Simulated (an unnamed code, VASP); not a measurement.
# B6As in VASP and in the unnamed code

```xyz
7
Lattice="5.4578 0.0000 0.0000 -2.7289 4.7266 0.0000 0.0000 0.0000 3.7178" Properties=species:S:1:pos:R:3 pbc="T T T"
B     1.9192    0.0000    0.0000
B    -0.9596    1.6621    0.0000
B     1.7693    3.0645    0.0000
B     3.5385    0.0000    0.0000
B    -1.7693    3.0645    0.0000
B     0.9596    1.6621    0.0000
As    0.0000    0.0000    0.0000
```

Alike in both runs: functional PBE; k mesh 9 × 9 × 10; occupations gaussian, width 0.1 eV; no spin polarisation.

The unnamed code relaxed the structure, and its values are those at the end. VASP's run is a single point on that final structure, the one shown.

|  | VASP | unnamed code |
| --- | --- | --- |
| version | VASP 6.6.1 | unnamed code |
| potentials or method | VASP PAW PBE potentials, release 64 (B, As_d), cutoff 560 eV | scalar-relativistic, plane waves, PAW |
| valence electrons in the cell | 33 | 33 |

|  | VASP | unnamed code | unnamed code less VASP |
| --- | --- | --- | --- |
| gap on the k mesh at the Fermi level (eV) | none | none | - |
| pressure (GPa) | -0.2 | 0.0 | +0.19 |
| rms of the force components (eV/Å) | 0.006 | 0.001 | -0.0045 |

A gap of «none» marks a metal or a gap that the smearing closes. With one functional, cell and mesh, what is left measures potentials, basis and numerics.

How long it took:

|  | VASP | unnamed code |
| --- | --- | --- |
| wall time | not given | 40 s |
| run on | 1 core | 1 thread |
| processor | Intel Xeon Platinum 8375C (Ice Lake) | Arm Neoverse V1 |
| launch command | `mpirun -np 1 vasp_std > vasp.out` | `dft run input.yaml --threads 1 --pin off --max-ram 2048MiB --backend cpu --events-out ev --progress --plain --runs-dir out` |

Each time is that of a single run on a shared host, so it is rough. The unnamed code's time covers its whole relaxation, of 4 steps. The unnamed code was a development build.
